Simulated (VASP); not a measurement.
# InPb26Se27 (a cell with a defect) in VASP: single point with PBE

Aim: the single point of InPb26Se27 (a cell with a defect) with PBE.

All numbers are computed with VASP 6.6.1; they aren't measurements. Logs are shortened: lines on timing, memory, paths and dates and some standing lists are left out, and cuts for length are marked.

## Step 1: The cell of the first run

The cell holds a defect, 54 atoms: a = 12.985 Å, b = 12.985 Å, c = 12.985 Å, α = 60.00°, β = 60.00°, γ = 60.00°.

## Step 2: Single point, PBE

Input file INCAR:

```
  ALGO = Normal
  EDIFF = 1E-6
  ENCUT = 520
  GGA = PE
  ISIF = 2
  ISMEAR = -1
  LASPH = T
  LCHARG = F
  LREAL = Auto
  LUSENCCL = F
  LWAVE = F
  NBANDS = 302
  NELECT = 538.0
  NELM = 80
  PREC = Accurate
  SIGMA = 0.01
```

Input file KPOINTS:

```
k-points
0
Gamma
  2 2 2
```

Input file POSCAR:

```
InPb26Se27
1.0
    0.0000000000      9.1819500000      9.1819500000
    9.1819500000      0.0000000000      9.1819500000
    9.1819500000      9.1819500000      0.0000000000
In Pb Se
1 26 27
Direct
    0.0000000000      0.0000000000      0.0000000000
    0.0000000000      0.0000000000      0.3336613907
    0.0000000000      0.0000000000      0.6663386093
    0.0000000000      0.3336613907      0.0000000000
    0.0009874236      0.3330041921      0.3330041921
    0.0000000000      0.3336613907      0.6663386093
    0.0000000000      0.6663386093      0.0000000000
    0.0000000000      0.6663386093      0.3336613907
   -0.0009874236      0.6669958079      0.6669958079
    0.3336613907      0.0000000000      0.0000000000
    0.3330041921      0.0009874236      0.3330041921
    0.3336613907      0.0000000000      0.6663386093
    0.3330041921      0.3330041921      0.0009874236
    0.3330041921      0.3330041921      0.3330041921
    0.3318859406      0.3318859406      0.6681140594
    0.3336613907      0.6663386093      0.0000000000
    0.3318859406      0.6681140594      0.3318859406
    0.3318859406      0.6681140594      0.6681140594
    0.6663386093      0.0000000000      0.0000000000
    0.6663386093      0.0000000000      0.3336613907
    0.6669958079     -0.0009874236      0.6669958079
    0.6663386093      0.3336613907      0.0000000000
    0.6681140594      0.3318859406      0.3318859406
    0.6681140594      0.3318859406      0.6681140594
    0.6669958079      0.6669958079     -0.0009874236
    0.6681140594      0.6681140594      0.3318859406
    0.6669958079      0.6669958079      0.6669958079
    0.1663443585      0.1663443585      0.1663443585
    0.1663443585      0.1663443585      0.5009669246
    0.1557903586      0.1557903586      0.8442096414
    0.1663443585      0.5009669246      0.1663443585
    0.1684286541      0.5000000000      0.5000000000
    0.1684286541      0.5000000000      0.8315713459
    0.1557903586      0.8442096414      0.1557903586
    0.1684286541      0.8315713459      0.5000000000
    0.1557903586      0.8442096414      0.8442096414
    0.5009669246      0.1663443585      0.1663443585
    0.5000000000      0.1684286541      0.5000000000
    0.5000000000      0.1684286541      0.8315713459
    0.5000000000      0.5000000000      0.1684286541
    0.5000000000      0.5000000000      0.5000000000
    0.5000000000      0.5000000000      0.8315713459
    0.5000000000      0.8315713459      0.1684286541
    0.5000000000      0.8315713459      0.5000000000
    0.4990330754      0.8336556415      0.8336556415
    0.8442096414      0.1557903586      0.1557903586
    0.8315713459      0.1684286541      0.5000000000
    0.8442096414      0.1557903586      0.8442096414
    0.8315713459      0.5000000000      0.1684286541
    0.8315713459      0.5000000000      0.5000000000
    0.8336556415      0.4990330754      0.8336556415
    0.8442096414      0.8442096414      0.1557903586
    0.8336556415      0.8336556415      0.4990330754
    0.8336556415      0.8336556415      0.8336556415
```

Potentials or basis: VASP PAW PBE potentials, release 64 (In_d, Pb_d, Se).

Command:

```
$ cat potpaw_PBE.64/In_d/POTCAR potpaw_PBE.64/Pb_d/POTCAR potpaw_PBE.64/Se/POTCAR > POTCAR
$ mpirun -np 1 vasp_std > vasp.out
```

OUTCAR:

```text
EDIFF = 1E-6
   ENCUT = 520
   GGA = PE
   ISIF = 2
   ISMEAR = -1
   LASPH = T
   LREAL = Auto
   NELECT = 538.0
   NELM = 80
   PREC = Accurate

 ion  position               nearest neighbor table
   1  0.000  0.000  0.000-  30 2.86  34 2.86  36 2.86  46 2.86  48 2.86  52 2.86
   2  0.000  0.000  0.334-  28 3.05  53 3.05  46 3.07  34 3.07  47 3.07  35 3.07
   3  0.000  0.000  0.666-  54 3.05  29 3.05  48 3.07  36 3.07  35 3.07  47 3.07
   4  0.000  0.334  0.000-  28 3.05  51 3.05  46 3.07  30 3.07  49 3.07  33 3.07
   5  0.001  0.333  0.333-  28 3.06  29 3.06  31 3.06  47 3.07  49 3.07  50 3.07
   6  0.000  0.334  0.666-  29 3.05  51 3.05  48 3.07  30 3.07  50 3.07  32 3.07
[... 46 lines left out ...]
  53  0.834  0.834  0.499-   8 3.05  20 3.05   2 3.05  27 3.06  21 3.06   9 3.06
  54  0.834  0.834  0.834-   3 3.05   7 3.05  19 3.05   9 3.06  21 3.06  25 3.06

  LATTYP: Found a face centered cubic cell.
 ALAT       =    18.3639000000

  Lattice vectors:

 A1 = (   0.0000000000,   9.1819500000,   9.1819500000)
 A2 = (   9.1819500000,   0.0000000000,   9.1819500000)
 A3 = (   9.1819500000,   9.1819500000,   0.0000000000)

Analysis of symmetry for initial positions (statically):
=====================================================================
 Subroutine PRICEL returns:
 Original cell was already a primitive cell.

 Routine SETGRP: Setting up the symmetry group for a
 face centered cubic supercell.

 Subroutine GETGRP returns: Found 48 space group operations
 (whereof 48 operations were pure point group operations)
 out of a pool of 48 trial point group operations.

The static configuration has the point symmetry O_h .

Analysis of symmetry for dynamics (positions and initial velocities):
=====================================================================
 Subroutine PRICEL returns:
 Original cell was already a primitive cell.

 Routine SETGRP: Setting up the symmetry group for a
 face centered cubic supercell.

 Subroutine GETGRP returns: Found 48 space group operations
 (whereof 48 operations were pure point group operations)
 out of a pool of 48 trial point group operations.

The dynamic configuration has the point symmetry O_h .

 Subroutine INISYM returns: Found 48 space group operations
 (whereof 48 operations are pure point group operations),
[... 179 lines left out ...]
   LREAL  =      T    real-space projection
   EDIFFG = 0.1E-04   stopping-criterion for IOM
   NSW    =      0    number of steps for IOM
   IBRION =     -1    ionic relax: 0-MD 1-quasi-New 2-CG
   NFREE  =      0    steps in history (QN), initial steepest desc. (CG)
   ISIF   =      2    stress and relaxation
   ISYM   =      2    0-nonsym 1-usesym 2-fastsym
   POTIM  = 0.5000    time-step for ionic-motion
   TEBEG  =    0.0;   TEEND  =   0.0 temperature during run
   PSTRESS=    0.0 pullay stress
   NELECT =     538.0000    total number of electrons
   NUPDOWN=      -1.0000    fix difference up-down
   EMIN   =  10.00;   EMAX   =-10.00  energy-range for DOS
   EFERMI =   0.00;   METHOD = LEGACY
   ISMEAR =    -1;   SIGMA  =   0.01  broadening in eV -4-tet -1-fermi 0-gaus
   EFERMI_NEDOS =   21; number of points for ismear=-14 and -15
   IALGO  =     38    algorithm
   IMIX   =      4    mixing-type and parameters
     AMIX     =   0.40;   BMIX     =  1.00
     AMIX_MAG =   1.60;   BMIX_MAG =  1.00
  volume/ion in A,a.u.               =      28.67       193.48
  Fermi-wavevector in a.u.,A,eV,Ry     =   1.150952  2.174985 18.023519  1.324691
  Thomas-Fermi vector in A             =   2.287613
   LORBIT       =      0    0 simple, 1 ext, 2 COOP (PROOUT), +10 PAW based schemes
   GGA     = PE    functional components
   LHFCALC =     F    Hartree Fock is set to
   AEXX    =    0.0000 exact exchange contribution
   IVDW    =     0    specifies the selected vdW correction
   LEPSILON=     F    determine dielectric tensor
   LRPA    =     F    only Hartree local field effects (RPA)
 non-spin polarized calculation
  energy-cutoff  :      520.00
  volume of cell :     1548.23
 maximum number of plane-waves:     41674
 NGX is ok and might be reduce to    98

 number of electron     538.0000024 magnetization

 Free energy of the ion-electron system (eV)
  ---------------------------------------------------
  ext. energy  EPLUGINS =         0.00000000
  ---------------------------------------------------
  free energy    TOTEN  =      -224.79045523 eV

  energy without entropy =     -224.79045348  energy(sigma->0) =     -224.79045435

 E-fermi :   5.0252     XC(G=0):  -9.5057

 val. band max:        4.9067934781   @ k =   0.5000   0.0000   0.0000
 cond. band min:       5.1297839201   @ k =   0.0000   0.0000   0.0000
 fundamental gap:      0.2229904419
 Fermi energy:         5.0252202688

 k-point     1 :       0.0000    0.0000    0.0000
  band No.  band energies     occupation
      1     -11.9604      2.00000
      2     -11.9263      2.00000
      3     -11.9263      2.00000
      4     -11.9207      2.00000
      5     -11.9207      2.00000
      6     -11.9207      2.00000
[... 841 lines left out ...]
    280       6.9025      0.00000
    281       6.9570      0.00000
 [bands above 281 left out]

------------------------ aborting loop because EDIFF is reached ----------------------------------------

  FORCE on cell =-STRESS in cart. coord.  units (eV):
  Direction    XX          YY          ZZ          XY          YZ          ZX
  --------------------------------------------------------------------------------------
  -------------------------------------------------------------------------------------
  Total        8.3338532      8.3338532      8.3338532      0.0000000     -0.0000000      0.0000000
  in kB        8.6242564      8.6242564      8.6242564      0.0000000     -0.0000000      0.0000000
  external PRESSURE =       8.6242564 kB  Pullay stress =       0.0000000 kB

 VOLUME and BASIS-vectors are now :
 -----------------------------------------------------------------------------
  energy-cutoff  :      520.00
  volume of cell :     1548.23
      direct lattice vectors                 reciprocal lattice vectors
     0.000000000  9.181950000  9.181950000    -0.054454664  0.054454664  0.054454664
     9.181950000  0.000000000  9.181950000     0.054454664 -0.054454664  0.054454664
     9.181950000  9.181950000  0.000000000     0.054454664  0.054454664 -0.054454664

 POSITION                                       TOTAL-FORCE (eV/Angst)
 -----------------------------------------------------------------------------------
      0.00000      0.00000      0.00000         0.000000     -0.000000     -0.000000
      3.06366      3.06366      0.00000        -0.000741     -0.000741     -0.000000
      6.11829      6.11829      0.00000         0.000741      0.000741     -0.000000
      3.06366      0.00000      3.06366        -0.000741     -0.000000     -0.000741
      6.11526      3.06669      3.06669         0.000932     -0.000932     -0.000932
      9.18195      6.11829      3.06366         0.000000      0.000741     -0.000741
[... 46 lines left out ...]
     12.23668     12.23668     15.30917        -0.000749     -0.000749      0.000749
     15.30917     15.30917     15.30917         0.000749      0.000749      0.000749
 -----------------------------------------------------------------------------------
    total drift:                               -0.000000     -0.000000      0.000000

  FREE ENERGIE OF THE ION-ELECTRON SYSTEM (eV)
  ---------------------------------------------------
  free  energy   TOTEN  =      -224.7904552266 eV

  energy  without entropy=     -224.7904534793  energy(sigma->0) =     -224.79045435
```

Run time: 3.2 min. Hardware: 1 × NVIDIA H100 80GB with 1 thread of AMD EPYC 7R13 (Zen 3), shared host; peak memory 2.6 GiB.

What came out:

| Quantity | Value |
| --- | --- |
| Free energy | -224.7905 eV |
| Largest force | 0.012 eV/Å |

Forces in eV/Å, atoms in the order of the input:
```
In   0.000  0.000  0.000
Pb  -0.001 -0.001  0.000
Pb   0.001  0.001  0.000
Pb  -0.001  0.000 -0.001
Pb   0.001 -0.001 -0.001
Pb   0.000  0.001 -0.001
Pb   0.001  0.000  0.001
Pb   0.000 -0.001  0.001
Pb  -0.001  0.001  0.001
Pb   0.000 -0.001 -0.001
Pb  -0.001  0.001 -0.001
Pb   0.001  0.000 -0.001
Pb  -0.001 -0.001  0.001
Pb   0.001  0.001  0.001
Pb   0.000  0.000  0.008
Pb   0.001 -0.001  0.000
Pb   0.000  0.008  0.000
Pb  -0.008  0.000  0.000
Pb   0.000  0.001  0.001
Pb  -0.001  0.000  0.001
Pb   0.001 -0.001  0.001
Pb  -0.001  0.001  0.000
Pb   0.008  0.000  0.000
Pb   0.000 -0.008  0.000
Pb   0.001  0.001 -0.001
Pb   0.000  0.000 -0.008
Pb  -0.001 -0.001 -0.001
Se  -0.001 -0.001 -0.001
Se   0.001  0.001 -0.001
Se   0.000  0.000  0.012
Se   0.001 -0.001  0.001
Se   0.000  0.000  0.000
Se   0.000  0.000  0.000
Se   0.000  0.012  0.000
Se   0.000  0.000  0.000
Se  -0.012  0.000  0.000
Se  -0.001  0.001  0.001
Se   0.000  0.000  0.000
Se   0.000  0.000  0.000
Se   0.000  0.000  0.000
Se   0.000  0.000  0.000
Se   0.000  0.000  0.000
Se   0.000  0.000  0.000
Se   0.000  0.000  0.000
Se   0.001 -0.001 -0.001
Se   0.012  0.000  0.000
Se   0.000  0.000  0.000
Se   0.000 -0.012  0.000
Se   0.000  0.000  0.000
Se   0.000  0.000  0.000
Se  -0.001  0.001 -0.001
Se   0.000  0.000 -0.012
Se  -0.001 -0.001  0.001
Se   0.001  0.001  0.001
```

Caveat: the cell carries a net charge on a neutralising background, which shifts energy and pressure; the cell is charged against a uniform background, so pressure and absolute levels hang on convention; spin-orbit coupling is left out, which moves the levels of the heavy elements.
